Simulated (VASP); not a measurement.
# Si (Fd-3m) in VASP: single point with PBE+D4

Aim: the single point of Si with PBE+D4.

Everything below comes from runs of VASP 6.6.1. Logs are shortened: lines on timing, memory, paths and dates and some standing lists are left out, and cuts for length are marked.

## (1) The cell of the first run

The structure is cubic, space group Fd-3m (No. 227). The conventional cell has a = 5.419 Å, b = 5.419 Å, c = 5.419 Å, α = 90.00°, β = 90.00°, γ = 90.00°. Si (site symmetry -43m) has 4 Si at 2.35 Å within 3.1 Å.

## (2) Single point, PBE+D4

Input file INCAR:

```
SYSTEM = Si
PREC = Accurate
ENCUT = 500
EDIFF = 1E-6
ISMEAR = 0
SIGMA = 0.01
LREAL = .False.
LASPH = .True.
NELM = 120
ALGO = Normal
ISIF = 2
LWAVE = .False.
LCHARG = .False.
GGA = PE
IVDW = 13
NBANDS = 11
GGA_COMPAT = .False.
```

Input file KPOINTS:

```
regular mesh
0
Gamma
  8 8 8
  0 0 0
```

Input file POSCAR:

```
Si
1.0
    0.0000000000      2.7097225795      2.7097225795
    2.7097225795      0.0000000000      2.7097225795
    2.7097225795      2.7097225795      0.0000000000
Si
2
Direct
    0.7500000000      0.7500000000      0.7500000000
    0.5000000000      0.5000000000      0.5000000000
```

Potentials or basis: VASP PAW PBE potentials, release 64 (Si).

Launch:

```bash
cat potpaw_PBE.64/Si/POTCAR > POTCAR
mpirun -np 1 vasp_std > vasp.out
```

OUTCAR:

```text
SYSTEM = Si
   PREC = Accurate
   ENCUT = 500
   EDIFF = 1E-6
   ISMEAR = 0
   LREAL = .False.
   LASPH = .True.
   NELM = 120
   ISIF = 2
   GGA = PE
   IVDW = 13

 ion  position               nearest neighbor table
   1  0.750  0.750  0.750-   2 2.35   2 2.35   2 2.35   2 2.35
   2  0.500  0.500  0.500-   1 2.35   1 2.35   1 2.35   1 2.35

  LATTYP: Found a face centered cubic cell.
 ALAT       =     5.4194451590

  Lattice vectors:

 A1 = (   0.0000000000,   2.7097225795,   2.7097225795)
 A2 = (   2.7097225795,   0.0000000000,   2.7097225795)
 A3 = (   2.7097225795,   2.7097225795,   0.0000000000)

Analysis of symmetry for initial positions (statically):
=====================================================================
 Subroutine PRICEL returns:
 Original cell was already a primitive cell.

 Routine SETGRP: Setting up the symmetry group for a
 face centered cubic supercell.

 Subroutine GETGRP returns: Found 48 space group operations
 (whereof 24 operations were pure point group operations)
 out of a pool of 48 trial point group operations.

The static configuration has the point symmetry T_d .
 The point group associated with its full space group is O_h .

Analysis of symmetry for dynamics (positions and initial velocities):
=====================================================================
 Subroutine PRICEL returns:
 Original cell was already a primitive cell.

 Routine SETGRP: Setting up the symmetry group for a
 face centered cubic supercell.

 Subroutine GETGRP returns: Found 48 space group operations
 (whereof 24 operations were pure point group operations)
 out of a pool of 48 trial point group operations.

The dynamic configuration has the point symmetry T_d .
 The point group associated with its full space group is O_h .

 Subroutine INISYM returns: Found 48 space group operations
 (whereof 24 operations are pure point group operations),
 and found     1 'primitive' translations

----------------------------------------------------------------------------------------

                                     Primitive cell

  volume of cell :      39.7928

  direct lattice vectors                    reciprocal lattice vectors
     0.000000000  2.709722580  2.709722580    -0.184520734  0.184520734  0.184520734
     2.709722580  0.000000000  2.709722580     0.184520734 -0.184520734  0.184520734
     2.709722580  2.709722580  0.000000000     0.184520734  0.184520734 -0.184520734

  length of vectors
     3.832126422  3.832126422  3.832126422     0.319599287  0.319599287  0.319599287

  position of ions in fractional coordinates (direct lattice)
     0.750000000  0.750000000  0.750000000
     0.500000000  0.500000000  0.500000000

  ion indices of the primitive-cell ions
   primitive index   ion index
                 1           1
                 2           2

----------------------------------------------------------------------------------------

 KPOINTS: regular mesh

Automatic generation of k-mesh.
 Grid dimensions read from file:
 generate k-points for:    8    8    8

 Generating k-lattice:

  Cartesian coordinates                     Fractional coordinates (reciprocal lattice)
    -0.023065092  0.023065092  0.023065092     0.125000000  0.000000000  0.000000000
     0.023065092 -0.023065092  0.023065092     0.000000000  0.125000000  0.000000000
     0.023065092  0.023065092 -0.023065092     0.000000000  0.000000000  0.125000000

  Length of vectors
     0.039949911  0.039949911  0.039949911

  Shift w.r.t. Gamma in fractional coordinates (k-lattice)
     0.000000000  0.000000000  0.000000000

 Subroutine IBZKPT returns following result:
 ===========================================

 Found     29 irreducible k-points:

 Following reciprocal coordinates:
            Coordinates               Weight
  0.000000  0.000000  0.000000      1.000000
  0.125000  0.000000  0.000000      8.000000
  0.250000  0.000000  0.000000      8.000000
  0.375000  0.000000  0.000000      8.000000
  0.500000  0.000000  0.000000      4.000000
  0.125000  0.125000  0.000000      6.000000
[... 16 lines left out ...]
  0.500000  0.250000  0.125000     48.000000
 -0.375000  0.250000  0.125000     24.000000
 [... further k-points ...]
   k-points           NKPTS =     29   k-points in BZ     NKDIM =     29   number of bands    NBANDS=     11
   number of dos      NEDOS =    301   number of ions     NIONS =      2
   total plane-waves  NPLWV =  21952
   dimension x,y,z NGX =    28 NGY =   28 NGZ =   28
   dimension x,y,z NGXF=    56 NGYF=   56 NGZF=   56
   ions per type =               2
   NGX,Y,Z   is equivalent  to a cutoff of  12.15, 12.15, 12.15 a.u.
   NGXF,Y,Z  is equivalent  to a cutoff of  24.29, 24.29, 24.29 a.u.
 SYSTEM =  Si
   PREC   = accura    normal or accurate (medium, high low for compatibility)
   ISTART =      0    job   : 0-new  1-cont  2-samecut
   ICHARG =      2    charge: 1-file 2-atom 10-const
   ISPIN  =      1    spin polarized calculation?
   LNONCOLLINEAR =      F non collinear calculations
   LSORBIT =      F    spin-orbit coupling
   LASPH  =      T    aspherical Exc in radial PAW
   ENCUT  =  500.0 eV  36.75 Ry    6.06 a.u.   6.99  6.99  6.99*2*pi/ulx,y,z
   NELM   =    120;   NELMIN=  2; NELMDL= -5     # of ELM steps
   EDIFF  = 0.1E-05   stopping-criterion for ELM
   LREAL  =      F    real-space projection
[... 7 lines left out ...]
   TEBEG  =    0.0;   TEEND  =   0.0 temperature during run
   PSTRESS=    0.0 pullay stress
   NELECT =       8.0000    total number of electrons
   NUPDOWN=      -1.0000    fix difference up-down
   EMIN   =  10.00;   EMAX   =-10.00  energy-range for DOS
   EFERMI =   0.00;   METHOD = LEGACY
   ISMEAR =     0;   SIGMA  =   0.01  broadening in eV -4-tet -1-fermi 0-gaus
   EFERMI_NEDOS =   21; number of points for ismear=-14 and -15
   IALGO  =     38    algorithm
   IMIX   =      4    mixing-type and parameters
     AMIX     =   0.40;   BMIX     =  1.00
     AMIX_MAG =   1.60;   BMIX_MAG =  1.00
  volume/ion in A,a.u.               =      19.90       134.27
  Fermi-wavevector in a.u.,A,eV,Ry     =   0.959040  1.812323 12.514060  0.919757
  Thomas-Fermi vector in A             =   2.088201
   LORBIT       =      0    0 simple, 1 ext, 2 COOP (PROOUT), +10 PAW based schemes
   GGA     = PE    functional components
   LHFCALC =     F    Hartree Fock is set to
   AEXX    =    0.0000 exact exchange contribution
   IVDW    =    13    specifies the selected vdW correction
   LEPSILON=     F    determine dielectric tensor
   LRPA    =     F    only Hartree local field effects (RPA)
 non-spin polarized calculation
 Gauss-broadening in eV      SIGMA  =   0.01
  energy-cutoff  :      500.00
  volume of cell :       39.79
 maximum number of plane-waves:      1036
   NGX = 13   NGY = 13   NGZ = 13

 number of electron       8.0000001 magnetization

 Free energy of the ion-electron system (eV)
  ---------------------------------------------------
  ext. energy  EPLUGINS =         0.00000000
  ---------------------------------------------------
  free energy    TOTEN  =       -10.83746167 eV

  energy without entropy =      -10.83746167  energy(sigma->0) =      -10.83746167

 E-fermi :   5.9490     XC(G=0):  -9.4328

 val. band max:        5.8903603268   @ k =   0.0000   0.0000   0.0000
 cond. band min:       6.4959302188   @ k =   0.3750   0.3750   0.0000
 fundamental gap:      0.6055698920
 Fermi energy:         5.9489698979

 k-point     1 :       0.0000    0.0000    0.0000
  band No.  band energies     occupation
      1      -6.1102      2.00000
      2       5.8904      2.00000
      3       5.8904      2.00000
      4       5.8904      2.00000
      5       8.4581      0.00000
      6       8.4581      0.00000
      7       8.4581      0.00000
      8       9.3363      0.00000
      9      13.6129      0.00000
     10      13.6129      0.00000
     11      13.8745      0.00000

 k-point     2 :       0.1250    0.0000    0.0000
  band No.  band energies     occupation
      1      -5.9050      2.00000
      2       4.2914      2.00000
      3       5.6001      2.00000
      4       5.6001      2.00000
      5       8.4127      0.00000
      6       8.8848      0.00000
      7       8.8848      0.00000
      8      10.6641      0.00000
      9      13.1288      0.00000
     10      13.1288      0.00000
     11      14.6645      0.00000

 k-point     3 :       0.2500    0.0000    0.0000
  band No.  band energies     occupation
      1      -5.3060      2.00000
      2       1.9547      2.00000
      3       5.1278      2.00000
      4       5.1278      2.00000
      5       7.9435      0.00000
      6       9.4022      0.00000
      7       9.4022      0.00000
      8      12.8658      0.00000
      9      13.0877      0.00000
     10      13.0877      0.00000
     11      14.9071      0.00000

 k-point     4 :       0.3750    0.0000    0.0000
  band No.  band energies     occupation
      1      -4.4065      2.00000
      2      -0.0754      2.00000
      3       4.8001      2.00000
      4       4.8001      2.00000
      5       7.5805      0.00000
      6       9.3411      0.00000
      7       9.3411      0.00000
      8      13.7878      0.00000
      9      14.4847      0.00000
     10      14.4847      0.00000
     11      15.6382      0.00000
[... 239 lines left out ...]
 k-point    22 :       0.3750    0.2500    0.1250
  band No.  band energies     occupation
      1      -4.7734      2.00000
      2       1.5985      2.00000
      3       3.1625      2.00000
      4       4.4571      2.00000
      5       8.3405      0.00000
      6       9.8175      0.00000
      7      10.0811      0.00000
      8      11.4108      0.00000
      9      13.7035      0.00000
     10      16.1925      0.00000
     11      17.0193      0.00000

 k-point    23 :       0.5000    0.2500    0.1250
  band No.  band energies     occupation
      1      -3.8795      2.00000
      2       0.0371      2.00000
      3       2.5539      2.00000
      4       3.9516      2.00000
      5       8.7721      0.00000
      6       9.4526      0.00000
      7      10.9227      0.00000
      8      11.8441      0.00000
      9      14.9390      0.00000
     10      15.6572      0.00000
     11      17.9206      0.00000

 k-point    24 :      -0.3750    0.2500    0.1250
  band No.  band energies     occupation
      1      -3.2216      2.00000
      2      -0.9154      2.00000
      3       2.4259      2.00000
      4       3.7201      2.00000
      5       8.9724      0.00000
      6       9.0177      0.00000
      7      11.8211      0.00000
      8      13.0230      0.00000
      9      13.3153      0.00000
     10      16.4946      0.00000
     11      17.6357      0.00000

 [... further k-points ...]

------------------------ aborting loop because EDIFF is reached ----------------------------------------

  DFT-D4 for vdW energy calculation

  Edisp (eV):   -0.66750

  FORCE on cell =-STRESS in cart. coord.  units (eV):
  Direction    XX          YY          ZZ          XY          YZ          ZX
  --------------------------------------------------------------------------------------
  -------------------------------------------------------------------------------------
  Total      -0.01991    -0.01991    -0.01991    -0.00000     0.00000     0.00000
  in kB      -0.80171    -0.80171    -0.80171    -0.00000     0.00000     0.00000
  external pressure =       -0.80 kB  Pullay stress =        0.00 kB

 VOLUME and BASIS-vectors are now :
 -----------------------------------------------------------------------------
  energy-cutoff  :      500.00
  volume of cell :       39.79
      direct lattice vectors                 reciprocal lattice vectors
     0.000000000  2.709722580  2.709722580    -0.184520734  0.184520734  0.184520734
     2.709722580  0.000000000  2.709722580     0.184520734 -0.184520734  0.184520734
     2.709722580  2.709722580  0.000000000     0.184520734  0.184520734 -0.184520734

 POSITION                                       TOTAL-FORCE (eV/Angst)
 -----------------------------------------------------------------------------------
      4.06458      4.06458      4.06458        -0.000000     -0.000000     -0.000000
      2.70972      2.70972      2.70972         0.000000      0.000000      0.000000
 -----------------------------------------------------------------------------------
    total drift:                                0.000000      0.000000     -0.000000

  FREE ENERGIE OF THE ION-ELECTRON SYSTEM (eV)
  ---------------------------------------------------
  free  energy   TOTEN  =       -11.5049569293 eV

  energy  without entropy=      -11.5049569293  energy(sigma->0) =      -11.50495693
```

It took 9.1 s on 1 thread of Intel Xeon (Emerald Rapids), shared host; peak memory 0.15 GiB.

Results:

| Property | Result |
| --- | --- |
| Free energy | -11.5050 eV |
| Pressure | -0.1 GPa |
| Band gap on the k mesh | 0.61 eV (least direct gap 2.57 eV) |
| Dispersion energy per atom | -0.334 eV |
